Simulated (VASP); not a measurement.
# CeO3 (ReO3 type) (Pm-3m) in VASP: notebook

The runs below take CeO3 (ReO3 type) through single point, with PBE.

All numbers are computed with VASP 6.6.1; they aren't measurements. Logs are shortened: lines on timing, memory, paths and dates and some standing lists are left out, and cuts for length are marked.

### 1 The cell of the first run

The structure is cubic, space group Pm-3m (No. 221). Conventional cell: a = 4.367 Å, b = 4.367 Å, c = 4.367 Å, α = 90.00°, β = 90.00°, γ = 90.00°. Ce (site symmetry m-3m) has 6 O at 2.18 Å within 2.9 Å. Within 2.9 Å of O (site symmetry 4/mmm) lie 2 Ce at 2.18 Å.

### 2 Single point, PBE

INCAR

```
PREC = Accurate
ENCUT = 520
EDIFF = 1E-6
ISMEAR = -1
SIGMA = 0.06122561905347299
LREAL = False
LASPH = True
NELM = 80
ALGO = Normal
ISIF = 2
LWAVE = False
LCHARG = False
GGA = PE
NBANDS = 23
```

KPOINTS

```
regular mesh
0
Gamma
  9 9 9
```

POSCAR

```
CeO3
1.0
    4.3673320400      0.0000000000      0.0000000000
    0.0000000000      4.3673320400      0.0000000000
    0.0000000000      0.0000000000      4.3673320400
Ce O
1 3
Direct
    0.0000000000      0.0000000000      0.0000000000
    0.5000000000      0.0000000000      0.0000000000
    0.0000000000      0.5000000000      0.0000000000
    0.0000000000      0.0000000000      0.5000000000
```

Potentials or basis: VASP PAW PBE potentials, release 64 (Ce, O).

Launch:

```sh
> cat potpaw_PBE.64/Ce/POTCAR potpaw_PBE.64/O/POTCAR > POTCAR
> mpirun -np 1 vasp_std > vasp.out
```

OUTCAR:

```text
PREC = Accurate
   ENCUT = 520
   EDIFF = 1E-6
   ISMEAR = -1
   LREAL = False
   LASPH = True
   NELM = 80
   ISIF = 2
   GGA = PE

 ion  position               nearest neighbor table
   1  0.000  0.000  0.000-   2 2.18   3 2.18   4 2.18   4 2.18   3 2.18   2 2.18
   2  0.500  0.000  0.000-   1 2.18   1 2.18
   3  0.000  0.500  0.000-   1 2.18   1 2.18
   4  0.000  0.000  0.500-   1 2.18   1 2.18

  LATTYP: Found a simple cubic cell.
 ALAT       =     4.3673320400

  Lattice vectors:

 A1 = (   4.3673320400,   0.0000000000,   0.0000000000)
 A2 = (   0.0000000000,   4.3673320400,   0.0000000000)
 A3 = (   0.0000000000,   0.0000000000,   4.3673320400)

Analysis of symmetry for initial positions (statically):
=====================================================================
 Subroutine PRICEL returns:
 Original cell was already a primitive cell.

 Routine SETGRP: Setting up the symmetry group for a
 simple cubic supercell.

 Subroutine GETGRP returns: Found 48 space group operations
 (whereof 48 operations were pure point group operations)
 out of a pool of 48 trial point group operations.

The static configuration has the point symmetry O_h .

Analysis of symmetry for dynamics (positions and initial velocities):
=====================================================================
 Subroutine PRICEL returns:
 Original cell was already a primitive cell.

 Routine SETGRP: Setting up the symmetry group for a
 simple cubic supercell.

 Subroutine GETGRP returns: Found 48 space group operations
 (whereof 48 operations were pure point group operations)
 out of a pool of 48 trial point group operations.

The dynamic configuration has the point symmetry O_h .

 Subroutine INISYM returns: Found 48 space group operations
 (whereof 48 operations are pure point group operations),
 and found     1 'primitive' translations

----------------------------------------------------------------------------------------

                                     Primitive cell

  volume of cell :      83.3007

  direct lattice vectors                    reciprocal lattice vectors
     4.367332040  0.000000000  0.000000000     0.228972744  0.000000000  0.000000000
     0.000000000  4.367332040  0.000000000     0.000000000  0.228972744  0.000000000
     0.000000000  0.000000000  4.367332040     0.000000000  0.000000000  0.228972744

  length of vectors
     4.367332040  4.367332040  4.367332040     0.228972744  0.228972744  0.228972744

  position of ions in fractional coordinates (direct lattice)
     0.000000000  0.000000000  0.000000000
     0.500000000  0.000000000  0.000000000
     0.000000000  0.500000000  0.000000000
     0.000000000  0.000000000  0.500000000

  ion indices of the primitive-cell ions
   primitive index   ion index
                 1           1
                 2           2
                 3           3
                 4           4

----------------------------------------------------------------------------------------

 KPOINTS: regular mesh

Automatic generation of k-mesh.
 Grid dimensions read from file:
 generate k-points for:    9    9    9

 Generating k-lattice:

  Cartesian coordinates                     Fractional coordinates (reciprocal lattice)
     0.025441416  0.000000000  0.000000000     0.111111111  0.000000000  0.000000000
     0.000000000  0.025441416  0.000000000     0.000000000  0.111111111  0.000000000
     0.000000000  0.000000000  0.025441416     0.000000000  0.000000000  0.111111111

  Length of vectors
     0.025441416  0.025441416  0.025441416

  Shift w.r.t. Gamma in fractional coordinates (k-lattice)
     0.000000000  0.000000000  0.000000000

 Subroutine IBZKPT returns following result:
 ===========================================

 Found     35 irreducible k-points:

 Following reciprocal coordinates:
            Coordinates               Weight
  0.000000  0.000000  0.000000      1.000000
  0.111111  0.000000  0.000000      6.000000
  0.222222  0.000000  0.000000      6.000000
  0.333333  0.000000  0.000000      6.000000
  0.444444  0.000000  0.000000      6.000000
  0.111111  0.111111  0.000000     12.000000
[... 16 lines left out ...]
  0.333333  0.333333  0.111111     24.000000
  0.444444  0.333333  0.111111     48.000000
 [... further k-points ...]
   k-points           NKPTS =     35   k-points in BZ     NKDIM =     35   number of bands    NBANDS=     23
   number of dos      NEDOS =    301   number of ions     NIONS =      4
   total plane-waves  NPLWV =  32768
   dimension x,y,z NGX =    32 NGY =   32 NGZ =   32
   dimension x,y,z NGXF=    64 NGYF=   64 NGZF=   64
   ions per type =               1   3
   NGX,Y,Z   is equivalent  to a cutoff of  12.18, 12.18, 12.18 a.u.
   NGXF,Y,Z  is equivalent  to a cutoff of  24.36, 24.36, 24.36 a.u.
 SYSTEM =  unknown system
   PREC   = accura    normal or accurate (medium, high low for compatibility)
   ISTART =      0    job   : 0-new  1-cont  2-samecut
   ICHARG =      2    charge: 1-file 2-atom 10-const
   ISPIN  =      1    spin polarized calculation?
   LNONCOLLINEAR =      F non collinear calculations
   LSORBIT =      F    spin-orbit coupling
   LASPH  =      T    aspherical Exc in radial PAW
   ENCUT  =  520.0 eV  38.22 Ry    6.18 a.u.   8.12  8.12  8.12*2*pi/ulx,y,z
   NELM   =     80;   NELMIN=  2; NELMDL= -5     # of ELM steps
   EDIFF  = 0.1E-05   stopping-criterion for ELM
   LREAL  =      F    real-space projection
   EDIFFG = 0.1E-04   stopping-criterion for IOM
   NSW    =      0    number of steps for IOM
   IBRION =     -1    ionic relax: 0-MD 1-quasi-New 2-CG
   NFREE  =      0    steps in history (QN), initial steepest desc. (CG)
   ISIF   =      2    stress and relaxation
   ISYM   =      2    0-nonsym 1-usesym 2-fastsym
   POTIM  = 0.5000    time-step for ionic-motion
   TEBEG  =    0.0;   TEEND  =   0.0 temperature during run
   PSTRESS=    0.0 pullay stress
   NELECT =      30.0000    total number of electrons
   NUPDOWN=      -1.0000    fix difference up-down
   EMIN   =  10.00;   EMAX   =-10.00  energy-range for DOS
   EFERMI =   0.00;   METHOD = LEGACY
   ISMEAR =    -1;   SIGMA  =   0.06  broadening in eV -4-tet -1-fermi 0-gaus
   EFERMI_NEDOS =   21; number of points for ismear=-14 and -15
   IALGO  =     38    algorithm
   IMIX   =      4    mixing-type and parameters
     AMIX     =   0.40;   BMIX     =  1.00
     AMIX_MAG =   1.60;   BMIX_MAG =  1.00
  volume/ion in A,a.u.               =      20.83       140.54
  Fermi-wavevector in a.u.,A,eV,Ry     =   1.164749  2.201057 18.458213  1.356640
  Thomas-Fermi vector in A             =   2.301283
   LORBIT       =      0    0 simple, 1 ext, 2 COOP (PROOUT), +10 PAW based schemes
   GGA     = PE    functional components
   LHFCALC =     F    Hartree Fock is set to
   AEXX    =    0.0000 exact exchange contribution
   IVDW    =     0    specifies the selected vdW correction
   LEPSILON=     F    determine dielectric tensor
   LRPA    =     F    only Hartree local field effects (RPA)
 non-spin polarized calculation
  energy-cutoff  :      520.00
  volume of cell :       83.30
 maximum number of plane-waves:      2269
   NGX = 17   NGY = 17   NGZ = 17

 number of electron      29.9999985 magnetization

 Free energy of the ion-electron system (eV)
  ---------------------------------------------------
  ext. energy  EPLUGINS =         0.00000000
  ---------------------------------------------------
  free energy    TOTEN  =       -27.70833368 eV

  energy without entropy =      -27.60433749  energy(sigma->0) =      -27.65633559

 E-fermi :  -1.0879     XC(G=0):  -7.9973

 val. band max:       -1.0983375178   @ k =   0.3333   0.3333   0.3333
 cond. band min:      -1.0843477743   @ k =   0.3333   0.1111   0.1111
 fundamental gap:      0.0139897435
 Fermi energy:        -1.0878741061

 k-point     1 :       0.0000    0.0000    0.0000
  band No.  band energies     occupation
      1     -32.9445      2.00000
      2     -16.9982      2.00000
      3     -16.9982      2.00000
      4     -16.5308      2.00000
      5     -16.0639      2.00000
      6     -16.0639      2.00000
[... 15 lines left out ...]
     22       2.9069      0.00000
     23       2.9069      0.00000

 k-point     2 :       0.1111    0.0000    0.0000
  band No.  band energies     occupation
      1     -32.9408      2.00000
      2     -17.5003      2.00000
      3     -16.9977      2.00000
      4     -16.6682      2.00000
      5     -16.0607      2.00000
      6     -16.0607      2.00000
[... 15 lines left out ...]
     22       2.8914      0.00000
     23       2.8914      0.00000

 k-point     3 :       0.2222    0.0000    0.0000
  band No.  band energies     occupation
      1     -32.9314      2.00000
      2     -18.1915      2.00000
      3     -16.9960      2.00000
      4     -16.6852      2.00000
      5     -16.0525      2.00000
      6     -16.0525      2.00000
[... 15 lines left out ...]
     22       2.8652      0.00000
     23       2.8652      0.00000

 k-point     4 :       0.3333    0.0000    0.0000
  band No.  band energies     occupation
      1     -32.9205      2.00000
      2     -18.6924      2.00000
      3     -16.9938      2.00000
      4     -16.6861      2.00000
      5     -16.0431      2.00000
      6     -16.0431      2.00000
[... 15 lines left out ...]
     22       2.8474      0.00000
     23       2.8474      0.00000

 k-point     5 :       0.4444    0.0000    0.0000
  band No.  band energies     occupation
      1     -32.9134      2.00000
      2     -18.9511      2.00000
      3     -16.9925      2.00000
      4     -16.6854      2.00000
      5     -16.0370      2.00000
      6     -16.0370      2.00000
[... 15 lines left out ...]
     22       2.8394      0.00000
     23       2.8394      0.00000

 k-point     6 :       0.1111    0.1111    0.0000
  band No.  band energies     occupation
      1     -32.9371      2.00000
      2     -17.5520      2.00000
      3     -17.4285      2.00000
      4     -16.8123      2.00000
      5     -16.0575      2.00000
      6     -15.3542      2.00000
[... 15 lines left out ...]
     22       2.7057      0.00000
     23       2.8746      0.00000

 k-point     7 :       0.2222    0.1111    0.0000
  band No.  band energies     occupation
      1     -32.9276      2.00000
      2     -18.1905      2.00000
      3     -17.4816      2.00000
      4     -16.8252      2.00000
      5     -16.0493      2.00000
      6     -15.2856      2.00000
[... 353 lines left out ...]
     22       2.3134      0.00000
     23       2.6118      0.00000

 k-point    21 :       0.3333    0.2222    0.1111
  band No.  band energies     occupation
      1     -32.9034      2.00000
      2     -18.6844      2.00000
      3     -18.1752      2.00000
      4     -17.4508      2.00000
      5     -15.2767      2.00000
      6     -14.1724      2.00000
[... 15 lines left out ...]
     22       2.2712      0.00000
     23       2.5855      0.00000

 k-point    22 :       0.4444    0.2222    0.1111
  band No.  band energies     occupation
      1     -32.8963      2.00000
      2     -18.9428      2.00000
      3     -18.1728      2.00000
      4     -17.4486      2.00000
      5     -15.2716      2.00000
      6     -14.1657      2.00000
[... 15 lines left out ...]
     22       2.2622      0.00000
     23       2.5735      0.00000

 k-point    23 :       0.3333    0.3333    0.1111
  band No.  band energies     occupation
      1     -32.8925      2.00000
      2     -18.6928      2.00000
      3     -18.6635      2.00000
      4     -17.4498      2.00000
      5     -15.2680      2.00000
      6     -13.1898      2.00000
[... 15 lines left out ...]
     22       2.0617      0.00000
     23       2.5545      0.00000

 k-point    24 :       0.4444    0.3333    0.1111
  band No.  band energies     occupation
      1     -32.8853      2.00000
      2     -18.9374      2.00000
      3     -18.6745      2.00000
      4     -17.4476      2.00000
      5     -15.2628      2.00000
      6     -13.1406      2.00000
[... 15 lines left out ...]
     22       2.0468      0.00000
     23       2.5402      0.00000

 [... further k-points ...]
[... 5 lines left out ...]
  --------------------------------------------------------------------------------------
  -------------------------------------------------------------------------------------
  Total       -0.5131986     -0.5131986     -0.5131986     -0.0000000     -0.0000000      0.0000000
  in kB       -9.8706881     -9.8706881     -9.8706881     -0.0000000     -0.0000000      0.0000000
  external PRESSURE =      -9.8706881 kB  Pullay stress =       0.0000000 kB

 VOLUME and BASIS-vectors are now :
 -----------------------------------------------------------------------------
  energy-cutoff  :      520.00
  volume of cell :       83.30
      direct lattice vectors                 reciprocal lattice vectors
     4.367332040  0.000000000  0.000000000     0.228972744  0.000000000  0.000000000
     0.000000000  4.367332040  0.000000000     0.000000000  0.228972744  0.000000000
     0.000000000  0.000000000  4.367332040     0.000000000  0.000000000  0.228972744

 POSITION                                       TOTAL-FORCE (eV/Angst)
 -----------------------------------------------------------------------------------
      0.00000      0.00000      0.00000         0.000000      0.000000      0.000000
      2.18367      0.00000      0.00000         0.000000      0.000000      0.000000
      0.00000      2.18367      0.00000         0.000000      0.000000      0.000000
      0.00000      0.00000      2.18367         0.000000      0.000000      0.000000
 -----------------------------------------------------------------------------------
    total drift:                                0.000000      0.000000     -0.000000

  FREE ENERGIE OF THE ION-ELECTRON SYSTEM (eV)
  ---------------------------------------------------
  free  energy   TOTEN  =       -27.7083336830 eV

  energy  without entropy=      -27.6043374903  energy(sigma->0) =      -27.65633559
```

It took 54 s on 1 thread of Intel Xeon Platinum 8488C (Sapphire Rapids), shared host; peak memory 0.22 GiB.

What came out:

```yaml
Free_energy: -27.7083 eV
Pressure: -1.0 GPa
Band_gap_on_the_k_mesh: zero (band 15 reaches -0.73 eV, above the bottom of band 16 at -1.32 eV)
```

Levels at points of the mesh, in eV from the Fermi level:
```tsv
k point	band 12	band 13	band 14	band 15	band 16	band 17	band 18	band 19
(0.00, 0.00, 0.00)	-0.67	-0.67	0.36	0.36	0.36	2.62	3.10	3.10
```

Caveat: spin-orbit coupling is left out, which moves the levels of the heavy elements; the run has no spin polarisation; without U or exact exchange the f levels are misplaced, which can close gaps and shift moments and volumes. With open d or f shells a metallic result of PBE can be an artefact of self-interaction; +U or a hybrid may open a gap.

(Part 1 of 2 ends here.)
